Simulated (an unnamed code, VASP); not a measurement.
**Zr2SiO4: VASP beside the unnamed code**

```xyz
7
Lattice="3.5974 0.0000 0.0000 -1.7987 3.1155 0.0000 0.0000 0.0000 21.3728" Properties=species:S:1:pos:R:3 pbc="T T T"
O     0.0000    0.0000    4.0000
O     0.0000    2.0770    5.4686
O     1.7987    1.0385    6.8350
O     0.0000    0.0000    8.3728
Zr    1.7987    1.0385    4.7343
Zr    0.0000    2.0770    7.5796
Si    0.0000    1.0385   10.5728
```

Alike in both runs: task single point; functional PBE; dispersion D3(BJ); k mesh 9 × 9 × 1; occupations gaussian, width 0.05 eV; collinear spin.

```csv
,VASP,unnamed code
version,VASP 6.6.1,unnamed code
potentials or method,"VASP PAW PBE potentials, release 64 (O, Zr_sv, Si)","scalar-relativistic, plane waves, PAW"
plane-wave cutoff (eV),520,420
valence electrons in the cell,52,52
```

The unnamed code gave:

* gap on the k mesh at the Fermi level (eV): none
* rms of the force components (eV/Å): 0.263
* net moment per atom (μB): 0.04
* work function, face that differs most (eV): 4.34

What did VASP give for the same quantities?

gap on the k mesh at the Fermi level (eV): none; rms of the force components (eV/Å): 0.271; net moment per atom (μB): 0.04; work function, face that differs most (eV): 4.34.

A gap of «none» marks a metal or a gap that the smearing closes.

Time and hardware:

|  | VASP | unnamed code |
| --- | --- | --- |
| wall time | not given | 82 s |
| run on | 1 core | 1 thread |
| processor | Intel Xeon 6975P-C (Granite Rapids) | Arm Neoverse V1 |
| launch command | `mpirun -np 1 vasp_std > vasp.out` | `dft run input.yaml --threads 1 --pin off --max-ram 3072MiB --backend cpu --events-out ev --progress --plain --runs-dir out` |

Each time is that of a single run on a host shared with other jobs, which can slow it. A run may also have computed things that aren't shown. The unnamed code was a development build. These times show the scale of the cost.
